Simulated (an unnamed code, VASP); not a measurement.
# Hg: VASP beside the unnamed code

```
Hg
1.0
    -2.73519    2.84027    1.52165
     2.84027   -2.73519    1.52165
     2.85624    2.85624   -1.32919
Hg
2
Direct
  0.00383 0.99617 0.00000
  0.74617 0.25383 0.50000
```

Alike in both runs: task single point; functional r2SCAN; k mesh 13 × 13 × 9; occupations fermi-dirac, width 0.1 eV; no spin polarisation.

```csv
,VASP,unnamed code
version,VASP 6.6.1,unnamed code
potentials or method,"VASP PAW PBE potentials, release 64 (Hg)","plane waves (500 eV) with PAW, scalar-relativistic"
plane-wave cutoff (eV),520,500
valence electrons in the cell,24,40
```

The unnamed code gave:

* pressure (GPa): 3.2
* traceless stress, the component that is largest in VASP (GPa): -0.42

Question: Which values does VASP return?

Answer: Pressure (GPa): 3.7; traceless stress, the component that is largest in VASP (GPa): -0.45.

VASP's potentials were made for PBE, not for r2SCAN. VASP's potentials hold 24 valence electrons a cell and the unnamed code's 40, so a difference there can come from the potentials and not from the codes.

Spin-orbit coupling is off throughout.

Cost of the runs:

- unnamed code: 78 s of wall time on 1 thread of an Intel Xeon Platinum 8259CL (Skylake/Cascade Lake), started by `dft run input.yaml --threads 1 --pin off --max-ram 3584MiB --backend cpu --events-out ev --progress --plain --runs-dir out`.

Each time is that of a single run on a shared host, so it is rough. A time includes anything else that the run computed. The unnamed code was a development build.
